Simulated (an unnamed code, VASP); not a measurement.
# One calculation of AlIn3Cl, two programs

```
Al In Cl
1.0
     5.40822    0.00000    0.00000
     0.00000    5.40822    0.00000
     0.00000    0.00000    5.40822
Al In Cl
1 3 1
Direct
  0.00000 0.00000 0.00000
  0.50000 0.00000 0.00000
  0.00000 0.50000 0.00000
  0.00000 0.00000 0.50000
  0.50000 0.50000 0.50000
```

Change from the starting cell: species swapped into the SrVO3 type (Pm-3m, No. 221).

Alike in both runs: task relaxation of cell and atoms; functional PBE; k mesh 8 × 8 × 8; occupations gaussian, width 0.1 eV; no spin polarisation.

|  | VASP | unnamed code |
| --- | --- | --- |
| version | VASP 6.6.1 | unnamed code |
| potentials or method | VASP PAW PBE potentials, release 64 (Al, In_d, Cl) | scalar-relativistic, plane waves, PAW |
| plane-wave cutoff (eV) | 600 | 420 |
| valence electrons in the cell | 49 | 49 |

VASP gave:

| Item | Value |
| --- | --- |
| gap on the k mesh at the Fermi level, each at its own relaxed structure (eV) | none |
| relaxed volume (Å³/atom) | 32.25 |
| relaxed length of the cell vector where the two differ most in proportion (Å) | 5.443 |

Question: Estimate the unnamed code's values.

Answer: gap on the k mesh at the Fermi level, each at its own relaxed structure (eV): none; relaxed volume (Å³/atom): 32.26; relaxed length of the cell vector where the two differ most in proportion (Å): 5.443.

A gap of «none» marks a metal or a gap that the smearing closes.

How long it took:

|  | VASP | unnamed code |
| --- | --- | --- |
| wall time | not given | 45 s |
| run on | 1 core | 1 thread |
| processor | Intel Xeon Platinum 8559C (Emerald Rapids) | Arm Neoverse V1 |
| launch command | `mpirun -np 1 vasp_std > vasp.out` | `dft run input.yaml --threads 1 --pin off --max-ram 2048MiB --backend cpu --events-out ev --progress --plain --runs-dir out` |

Each time is that of a single run on a shared host, so it is rough. The unnamed code's time covers its whole relaxation, of 4 steps. The unnamed code was a development build.
